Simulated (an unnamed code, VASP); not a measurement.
BN in VASP and in the unnamed code

```
CELL_PARAMETERS angstrom
0.00000 3.78850 2.05997
1.14702 0.00000 2.05997
1.14702 3.78850 0.00000
ATOMIC_POSITIONS crystal
B 0.99806 0.99806 0.00194
N 0.66864 0.66864 0.33136
```

Change from the starting cell: strain +e along x and -e along y -0.1100, strain +e along z and -e/2 along x and y -0.0500.

Alike in both runs: functional PBE; dispersion D3(BJ); k mesh 12 × 12 × 12; occupations gaussian, width 0.05 eV; no spin polarisation.

The unnamed code relaxed the structure, and its values are those at the end. VASP's run is a single point on that final structure, the one shown.

|  | VASP | unnamed code |
| --- | --- | --- |
| version | VASP 6.6.1 | unnamed code |
| potentials or method | VASP PAW PBE potentials, release 64 (B, N) | scalar-relativistic, plane waves, PAW |
| plane-wave cutoff (eV) | 600 | 520 |
| valence electrons in the cell | 8 | 8 |

VASP gave:

- gap on the k mesh at the Fermi level (eV): 4.23
- least direct gap on the mesh (eV): 5.05
- pressure (GPa): 60.7
- rms of the force components (eV/Å): 0.003

Question: What did the unnamed code give for the same quantities?

Answer: gap on the k mesh at the Fermi level (eV): 4.23; least direct gap on the mesh (eV): 5.06; pressure (GPa): 60.6; rms of the force components (eV/Å): 0.000.

Both programs put the cell under a high pressure, so it lies far from rest at this level. The unnamed code's warnings: stress scf threshold loose.

Noted on VASP's run: the cell as given lies far from equilibrium.

Time and hardware:

|  | VASP | unnamed code |
| --- | --- | --- |
| wall time | not given | 14 s |
| run on | 1 core | 1 thread |
| processor | Intel Xeon 8259CL | AMD EPYC 9R45 (Zen 5) |
| launch command | `mpirun -np 1 vasp_std > vasp.out` | `dft run input.yaml --threads 1 --pin off --max-ram 2048MiB --backend cpu --events-out ev --progress --plain --runs-dir out` |

Each run was timed once on a host shared with other jobs, which can slow it. The unnamed code's time covers its whole relaxation, of 5 steps. The unnamed code was a development build.
